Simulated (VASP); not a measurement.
Nb, 2 atoms in the cell. Symmetry: I4_1/amd, No. 141, tetragonal system. The conventional cell has a = 4.123 Å, b = 4.123 Å, c = 2.258 Å, α = 90.00°, β = 90.00°, γ = 90.00°. Nb (site symmetry -4m2) has 10 Nb at 2.14 to 2.67 Å within 2.8 Å. 

```yaml
Program: VASP 6.6.1
Task: relaxation of shape and atoms at fixed volume
Functional: PBE
Potentials_or_basis: VASP PAW PBE potentials, release 64 (Nb_sv)
Cutoff: 600 eV
k_mesh: 15 × 15 × 15
Occupations: fermi-dirac, width 0.1 eV
Spin: no spin polarisation
Dipole_correction: no
Further_INCAR_settings: ALGO = Normal; EDIFF = 1e-06; IBRION = 2; EDIFFG = -0.005; NSW = 50; ISIF = 4
```

Potentials or basis: VASP PAW PBE potentials, release 64 (Nb_sv).

Run with:

```bash
$ cat potpaw_PBE.64/Nb_sv/POTCAR > POTCAR
$ mpirun -np 1 vasp_std > vasp.out
```

Hardware: 1 thread of Intel(R) Xeon(R) Platinum 8259CL CPU @ 2.50GHz (Skylake/Cascade Lake) (shared host).

How long does it take, and how much memory?

Run time: 4.4 min on 1 thread of Intel(R) Xeon(R) Platinum 8259CL CPU @ 2.50GHz (Skylake/Cascade Lake), with other jobs on the host, peak memory 0.24 GiB. Counts: scf iterations 24, k points 288, ion steps 3.
